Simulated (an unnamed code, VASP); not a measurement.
## Two plane-wave programs on AlGaN2

```
CELL_PARAMETERS angstrom
3.21112 0.00000 0.00000
0.00000 3.21112 0.00000
0.00000 0.00000 4.12597
ATOMIC_POSITIONS crystal
Al 0.50000 0.50000 0.50000
Ga 0.00000 0.00000 0.00000
N 0.50000 0.00000 0.73844
N 0.00000 0.50000 0.26156
```

Alike in both runs: functional LDA; k mesh 8 × 8 × 6; occupations gaussian, width 0.05 eV; no spin polarisation.

The unnamed code relaxed the structure, and its values are those at the end. VASP's run is a single point on that final structure, the one shown.

```csv
,VASP,unnamed code
version,VASP 6.6.1,unnamed code
potentials or method,"VASP PAW LDA potentials, release 64 (Al, Ga_d, N), cutoff 520 eV","scalar-relativistic, plane waves, PAW"
valence electrons in the cell,26,26
```

```tsv
	VASP	unnamed code	unnamed code less VASP
gap on the k mesh at the Fermi level (eV)	3.06	3.05	-0.009
least direct gap on the mesh (eV)	3.06	3.05	-0.009
pressure (GPa)	0.0	-0.9	-0.89
rms of the force components (eV/Å)	0.012	0.000	-0.0119
```

LDA's correlation is that of Perdew and Zunger in VASP and of Perdew and Wang (1992) in the unnamed code. The unnamed code's warnings: stress scf threshold loose.

Run times:

- unnamed code: 23 s of wall time on 1 thread of an AMD EPYC 7R43 (Zen 3), started by `dft run input.yaml --threads 1 --pin off --max-ram 2048MiB --backend cpu --events-out ev --progress --plain --runs-dir out`.

Each run was timed once on a host shared with other jobs, which can slow it. The unnamed code's time covers its whole relaxation, of 4 steps. The unnamed code was a development build. These times show the scale of the cost.
